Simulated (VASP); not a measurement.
# Li2V3O8 (a cell with a defect) in VASP: single point with PBE

Aim: the single point of Li2V3O8 (a cell with a defect) with PBE.

Everything below comes from runs of VASP 6.6.1. Logs are shortened: lines on timing, memory, paths and dates and some standing lists are left out, and cuts for length are marked.

### 1 The cell of the first run

The cell holds a defect, 13 atoms: a = 5.585 Å, b = 5.728 Å, c = 5.784 Å, α = 60.49°, β = 62.13°, γ = 61.69°.

### 2 Single point, PBE, collinear spin, zero start

Input file INCAR:

```
ALGO     = Normal         # electronic algorithm
EDIFF    = 1E-6           # SCF threshold, eV
ENCUT    = 520            # plane-wave cutoff, eV
GGA      = PE             # functional
ISIF     = 2              # what is computed and relaxed
ISMEAR   = -1             # smearing method
ISPIN    = 2              # spin polarisation
ISYM     = 0            
LASPH    = T              # aspherical terms in the spheres
LCHARG   = F              # write CHGCAR
LMAXMIX  = 4              # l up to which the mixer works
LORBIT   = 11             # projections on sites
LREAL    = F              # projectors in reciprocal space
LWAVE    = F              # write WAVECAR
MAGMOM   = 0 0 0 0 0 0 0 0 0 0 0 0 0 # initial moments
NBANDS   = 62             # bands
NELM     = 150            # most SCF steps
PREC     = Accurate       # precision mode
SIGMA    = 0.0349         # smearing width, eV
```

Input file KPOINTS:

```
Automatic mesh
0
Gamma
  4 4 4
  0.5 0 0
```

Input file POSCAR:

```
Li2V3O8
1.0
   -0.0566860000      3.9449910000      3.9529780000
    4.1196510000     -0.0823860000      3.9786780000
    4.1624820000      4.0135230000     -0.1252180000
V O Li
3 8 2
Direct
    0.0001900000      0.5050620000      0.4971710000
    0.4977520000      0.4957580000      0.9955460000
    0.4988510000      0.0022040000      0.4966640000
    0.2639000000      0.2622900000      0.2585130000
    0.2868770000      0.7356130000      0.7371880000
    0.2470650000      0.2673220000      0.7202430000
    0.7410770000      0.2913910000      0.7318920000
    0.7238500000      0.2623410000      0.2611770000
    0.7372640000      0.7328310000      0.7419460000
    0.2537070000      0.7147320000      0.2651220000
    0.7500300000      0.7228270000      0.2895060000
    0.1255310000      0.1305130000      0.1195360000
    0.8708910000      0.8717960000      0.8732960000
```

Potentials or basis: VASP PAW PBE potentials, release 64 (V_sv, O, Li_sv).

Run with:

```console
$ cat potpaw_PBE.64/V_sv/POTCAR potpaw_PBE.64/O/POTCAR potpaw_PBE.64/Li_sv/POTCAR > POTCAR
$ mpirun -np 1 vasp_std > vasp.out
```

OUTCAR:

```text
EDIFF = 1E-6
   ENCUT = 520
   GGA = PE
   ISIF = 2
   ISMEAR = -1
   ISPIN = 2
   ISYM = 0
   LASPH = T
   LORBIT = 11
   LREAL = F
   NELM = 150
   PREC = Accurate

 ion  position               nearest neighbor table
   1  0.000  0.505  0.497-  11 1.84  10 1.87   6 1.89   7 1.91   9 1.98   4 2.01   3 2.90   3 2.91

   2  0.498  0.496  0.996-   5 1.90   4 1.90   9 1.93   7 1.96   8 1.98  10 2.04   3 2.88   3 2.91

   3  0.499  0.002  0.497-   4 1.91   5 1.94   9 1.96   8 1.96  11 2.04   6 2.04   2 2.88   1 2.90
                             1 2.91   2 2.91
   4  0.264  0.262  0.259-  12 1.88   2 1.90   3 1.91   1 2.01
   5  0.287  0.736  0.737-   2 1.90   3 1.94  13 1.95
   6  0.247  0.267  0.720-   1 1.89  12 1.91   3 2.04
   7  0.741  0.291  0.732-   1 1.91   2 1.96  13 1.98
   8  0.724  0.262  0.261-  12 1.89   3 1.96   2 1.98
   9  0.737  0.733  0.742-  13 1.86   2 1.93   3 1.96   1 1.98
  10  0.254  0.715  0.265-   1 1.87  12 1.97   2 2.04
  11  0.750  0.723  0.290-   1 1.84  13 2.00   3 2.04
  12  0.126  0.131  0.120-   4 1.88   8 1.89   6 1.91  10 1.97
  13  0.871  0.872  0.873-   9 1.86   5 1.95   7 1.98  11 2.00

IMPORTANT INFORMATION: All symmetrisations will be switched off!
NOSYMM: (Re-)initialisation of all symmetry stuff for point group C_1.

----------------------------------------------------------------------------------------

                                     Primitive cell

  volume of cell :     134.9887

  direct lattice vectors                    reciprocal lattice vectors
    -0.056686000  3.944991000  3.952978000    -0.118218770  0.126507097  0.125027079
     4.119651000 -0.082386000  3.978678000     0.121190519 -0.121840571  0.123332273
     4.162482000  4.013523000 -0.125218000     0.118687843  0.122309673 -0.120360553

  length of vectors
     5.584997973  5.727843437  5.783623675     0.213568475  0.211525687  0.208645927

  position of ions in fractional coordinates (direct lattice)
     0.000190000  0.505062000  0.497171000
     0.497752000  0.495758000  0.995546000
     0.498851000  0.002204000  0.496664000
     0.263900000  0.262290000  0.258513000
     0.286877000  0.735613000  0.737188000
     0.247065000  0.267322000  0.720243000
     0.741077000  0.291391000  0.731892000
     0.723850000  0.262341000  0.261177000
     0.737264000  0.732831000  0.741946000
     0.253707000  0.714732000  0.265122000
     0.750030000  0.722827000  0.289506000
     0.125531000  0.130513000  0.119536000
[... 150 lines left out ...]
      1     -62.1110      1.00000
      2     -62.0577      1.00000
      3     -61.9731      1.00000
      4     -39.8550      1.00000
      5     -39.6065      1.00000
      6     -36.2604      1.00000
[... 1453 lines left out ...]
     57       6.9546      0.00000
     58       7.0255      0.00000

 [... further k-points ...]

 spin component 2

 k-point     1 :       0.1250    0.0000   -0.0000
  band No.  band energies     occupation
      1     -62.1121      1.00000
      2     -62.0576      1.00000
      3     -61.9731      1.00000
      4     -39.8550      1.00000
      5     -39.6065      1.00000
      6     -36.2609      1.00000
[... 1453 lines left out ...]
     57       6.9544      0.00000
     58       7.0255      0.00000

 [... further k-points ...]

 [bands above 58 left out]

------------------------ aborting loop because EDIFF is reached ----------------------------------------

  FORCE on cell =-STRESS in cart. coord.  units (eV):
  Direction    XX          YY          ZZ          XY          YZ          ZX
  --------------------------------------------------------------------------------------
  -------------------------------------------------------------------------------------
  Total      -10.9165882     -2.8720185     -3.9342145     -0.3351808      2.7205258      1.6400994
  in kB     -129.5686874    -34.0879092    -46.6950839     -3.9782521     32.2898466     19.4662953
  external PRESSURE =     -70.1172269 kB  Pullay stress =       0.0000000 kB

 VOLUME and BASIS-vectors are now :
 -----------------------------------------------------------------------------
  energy-cutoff  :      520.00
  volume of cell :      134.99
      direct lattice vectors                 reciprocal lattice vectors
    -0.056686000  3.944991000  3.952978000    -0.118218770  0.126507097  0.125027079
     4.119651000 -0.082386000  3.978678000     0.121190519 -0.121840571  0.123332273
     4.162482000  4.013523000 -0.125218000     0.118687843  0.122309673 -0.120360553

 POSITION                                       TOTAL-FORCE (eV/Angst)
 -----------------------------------------------------------------------------------
      4.15013      1.95455      1.94798         0.304989      0.246261      0.524407
      6.15808      5.91843      3.81540        -0.553515      0.036864      0.438806
      2.04816      3.96115      1.91852         0.315795      0.536398      0.463876
      2.14164      2.05702      2.05439        -0.096617     -0.080840     -0.445830
      6.08274      4.02984      3.96848         1.108878      0.758353      0.884876
      4.08527      3.84336      1.95004        -2.051168     -0.633626     -0.682953
      4.20491      5.83700      3.99717         1.550450      1.197585     -0.100728
      2.12687      3.88221      3.87243        -0.952664     -1.333670     -1.919800
      6.06555      5.82594      5.73718         0.068372     -0.003902      0.590243
      4.03363      2.00606      3.81339        -1.340632     -0.895161     -0.758703
      4.14034      4.06125      5.80450         1.607358      0.015495      0.994156
      1.02812      0.96423      1.00052        -0.350087     -0.076464     -0.224082
      7.17721      6.86883      6.80186         0.388843      0.232705      0.235731
 -----------------------------------------------------------------------------------
    total drift:                                0.000356     -0.000443     -0.000908

  FREE ENERGIE OF THE ION-ELECTRON SYSTEM (eV)
  ---------------------------------------------------
  free  energy   TOTEN  =       -97.7078294514 eV

  energy  without entropy=      -97.6840410334  energy(sigma->0) =      -97.69593524

 total charge

# of ion       s       p       d       tot
------------------------------------------
    1        2.300   6.380   2.885  11.565
    2        2.281   6.329   2.834  11.443
    3        2.269   6.307   2.816  11.392
    4        1.575   3.495   0.000   5.069
    5        1.583   3.394   0.000   4.976
    6        1.581   3.380   0.000   4.961
    7        1.582   3.385   0.000   4.967
    8        1.581   3.372   0.000   4.953
    9        1.573   3.490   0.000   5.063
   10        1.581   3.381   0.000   4.962
   11        1.583   3.383   0.000   4.966
   12        2.027   0.065   0.000   2.092
   13        2.023   0.058   0.000   2.082
--------------------------------------------------
tot         23.538  46.418   8.535  78.491

 magnetization (x)

# of ion       s       p       d       tot
------------------------------------------
    1       -0.000   0.000  -0.000  -0.000
    2       -0.000  -0.000  -0.001  -0.001
    3       -0.000   0.000   0.000   0.000
    4        0.000   0.000   0.000   0.000
    5       -0.000   0.000   0.000   0.000
    6        0.000   0.000   0.000   0.000
    7       -0.000   0.000   0.000   0.000
    8       -0.000   0.000   0.000   0.000
    9       -0.000   0.000   0.000   0.000
   10       -0.000   0.000   0.000   0.000
   11        0.000   0.000   0.000   0.000
   12       -0.000  -0.000   0.000  -0.000
   13       -0.000  -0.000   0.000  -0.000
--------------------------------------------------
tot         -0.000   0.000  -0.001  -0.001
```

OSZICAR:

```text
N       E                     dE             d eps       ncg     rms          rms(c)
DAV:   1     0.121010757867E+04    0.12101E+04   -0.51665E+04  8120   0.162E+03
DAV:   2    -0.285451593187E+01   -0.12130E+04   -0.11294E+04  8378   0.498E+02
[... 15 lines left out ...]
DAV:  18    -0.977085155887E+02    0.61470E-03   -0.45581E-04  8984   0.158E-01    0.245E-01
DAV:  19    -0.977080959880E+02    0.41960E-03   -0.36186E-04  9566   0.134E-01    0.193E-01
DAV:  20    -0.977079595293E+02    0.13646E-03   -0.20005E-04  8878   0.889E-02    0.133E-01
DAV:  21    -0.977078220298E+02    0.13750E-03   -0.28745E-04  9712   0.139E-01    0.198E-02
DAV:  22    -0.977078302087E+02   -0.81789E-05   -0.40122E-05  8616   0.335E-02    0.196E-02
DAV:  23    -0.977078294514E+02    0.75733E-06   -0.58511E-06  7990   0.140E-02
   1 F= -.97707829E+02 E0= -.97695935E+02  d E =-.237884E-01  mag=    -0.0006
```

Run time: 25 min. Hardware: 1 thread of Intel Xeon Platinum 8259CL at 2.50GHz (Skylake/Cascade Lake), shared host; peak memory 0.6 GiB.

Results:

| Item | Value |
| --- | --- |
| Free energy | -97.7078 eV |
| Largest force | 2.524 eV/Å |
| Net moment | 0.00 μB per cell |
| Valence electrons inside the program's atomic spheres | V 11.56, 11.44, 11.39; O 5.07, 4.98, 4.96, 4.97, 4.95, 5.06 (each value once); Li 2.09, 2.08 |

Forces on the atoms (eV/Å):
```
V    0.305  0.246  0.524
V   -0.554  0.037  0.439
V    0.316  0.536  0.464
O   -0.097 -0.081 -0.446
O    1.109  0.758  0.885
O   -2.051 -0.634 -0.683
O    1.550  1.198 -0.101
O   -0.953 -1.334 -1.920
O    0.068 -0.004  0.590
O   -1.341 -0.895 -0.759
O    1.607  0.015  0.994
Li  -0.350 -0.076 -0.224
Li   0.389  0.233  0.236
```

Levels at points of the mesh, in eV from the Fermi level:
Spin up:
| k point | band 43 | band 44 | band 45 | band 46 | band 47 | band 48 | band 49 | band 50 |
| --- | --- | --- | --- | --- | --- | --- | --- | --- |
| (0.12, 0.00, 0.00) | -1.64 | -1.39 | -1.22 | -1.08 | -0.30 | -0.25 | 0.52 | 0.60 |
Spin down:
```tsv
k point	band 43	band 44	band 45	band 46	band 47	band 48	band 49	band 50
(0.12, 0.00, 0.00)	-1.64	-1.39	-1.22	-1.08	-0.30	-0.25	0.52	0.60
```

Caveat: the cutoff is under 1.25 times the usual one of these potentials, so pressure, stress and relaxed cells hold a basis-set (Pulay) error; no moment was typed at the start, so none could form; semilocal functionals often make such compounds metallic where correlation or magnetic order opens a gap, which also shifts bond lengths. With open d or f shells a metallic result of PBE can be an artefact of self-interaction; +U or a hybrid may open a gap.
